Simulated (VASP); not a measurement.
Runs of VASP 6.6.1 on Nd. The structure is that of space group Im-3m (No. 229), or close to it. The cells are those of the table. This isn't the form of Nd at room conditions, which is double hcp.

```csv
cell,gap on the mesh (eV),pressure (GPa),moment (μB)
"a = 3.317 Å, angles 109.5°, 1 atom",none,-0.1,(c)
"a = 3.270 Å, angles 109.5°, 1 atom",none,0.5,4.10
"a = 3.280 Å, angles 109.5°, 1 atom",none,(a),(b)
"a = 3.249 Å, angles 109.5°, 1 atom",none,1.1,4.08
"a = 3.237 Å, angles 109.5°, 1 atom",none,1.4,4.07
```

Alike in all rows: task single point; level PBEsol; potentials or basis VASP PAW PBE potentials, release 64 (Nd); spin collinear, ferromagnetic start; k mesh 7 × 7 × 7; cutoff (eV) 600; smearing fermi-dirac 0.1 eV.

Q: Fill in the values left out.

A: (a) 0.3; (b) 4.11; (c) 4.15.

Caveats: the magnetic or orbital state may not be the lowest; the PAW data sets were made with another functional, which shifts forces and pressure a little; spin-orbit coupling is left out, which moves the levels of the heavy elements; semilocal functionals describe open f shells poorly, which spoils levels, moments and volumes.

A k mesh can miss the band edges, and the runs leave out spin-orbit coupling on Nd.

A gap of «none» marks levels without a gap at the run's occupations.

Time and hardware: 5 timed runs behind this (PBEsol single point) took 21 to 59 s of wall time each (median 53 s), on one MPI rank of Intel Xeon 8481C. Launch command: `mpirun -np 1 vasp_std > vasp.out`. The hosts were shared with other jobs, which can slow a run.
